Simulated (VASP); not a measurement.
Write the native input for VASP 6.6.1 that does the following.

- Task: single point
- Functional: PBEsol
- Potentials or basis: VASP PAW PBE potentials, release 64 (Ba_sv, Ti_sv, O, C, F)
- Cutoff: 520 eV
- k mesh: 3 × 3 × 1
- Occupations: gaussian, width 0.05 eV
- Spin: no spin polarisation
- Dipole correction: no
- Further INCAR settings: LREAL = Auto; ALGO = Normal; EDIFF = 1e-07; NBANDS = 92

The structure of Ba3Ti3CO9F4 lies in POSCAR:

```
Ba3Ti3CO9F4
1.0
    5.6433910000      0.0000000000      0.0000000000
   -2.8216950000      4.9139330000      0.0000000000
    0.0000000000      0.0000000000     18.9026330000
Ba Ti O C F
3 3 9 1 4
Direct
    0.0000000000      0.0000000000      0.0529026829
    0.6634125439      0.3196785548      0.1820491886
    0.3497486547      0.6611243987      0.3206776537
    0.3250601335      0.6501203822      0.1166970760
    0.9985102494      0.9787095184      0.2439127396
    0.7259786328      0.3112144590      0.3687188446
    0.1572112632      0.3155981166      0.1522066265
    0.1559065946      0.8206662565      0.1511526992
    0.6639449225      0.8179667895      0.1507520143
    0.8386786807      0.6508902340      0.2868287714
    0.8289495762      0.1469739209      0.2833435427
    0.3267001157      0.1503172713      0.2794517039
    0.4895400103      0.0208338209      0.4127237195
    0.5824451524      0.5292367641      0.4172001858
    1.0219840583      0.4281407581      0.4148050697
    0.1924508836      0.0250599672      0.5067110492
    0.4940919436      0.4259223722      0.4867967336
    0.0316357134     -0.0422445727      0.4550527961
    0.2730533969     -0.1344847396      0.5303601355
    0.1349787120      0.1409353770      0.5583333814
```

One way to write it, as run:

INCAR

```
ALGO = Normal ; EDIFF = 1E-7
ENCUT = 520 ; GGA = PS
ISIF = 2 ; ISMEAR = 0
LASPH = True ; LCHARG = False
LREAL = Auto ; LWAVE = False
NBANDS = 92 ; NELM = 60
PREC = Accurate ; SIGMA = 0.05
```

KPOINTS

```
k-points
0
Gamma
  3 3 1
```

Potentials or basis: VASP PAW PBE potentials, release 64 (Ba_sv, Ti_sv, O, C, F).

The run is started by

```bash
$ cat potpaw_PBE.64/Ba_sv/POTCAR potpaw_PBE.64/Ti_sv/POTCAR potpaw_PBE.64/O/POTCAR potpaw_PBE.64/C/POTCAR potpaw_PBE.64/F/POTCAR > POTCAR
$ mpirun -np 1 vasp_std > vasp.out
```

It gave:

```yaml
Largest_force: 2.210 eV/Å
Band_gap_on_the_k_mesh: 0.09 eV
```

Caveat: the k points lie up to 0.43 Å⁻¹ apart; there is no dipole correction, which matters where the two faces differ; the PAW data sets were made with another functional, which shifts forces and pressure a little; spin-orbit coupling is left out, which moves the levels of the heavy elements.

It took 17 min on 1 thread of Intel(R) Xeon(R) Platinum 8275CL CPU @ 3.00GHz (Skylake/Cascade Lake), with other jobs on the host, peak memory 0.66 GiB.
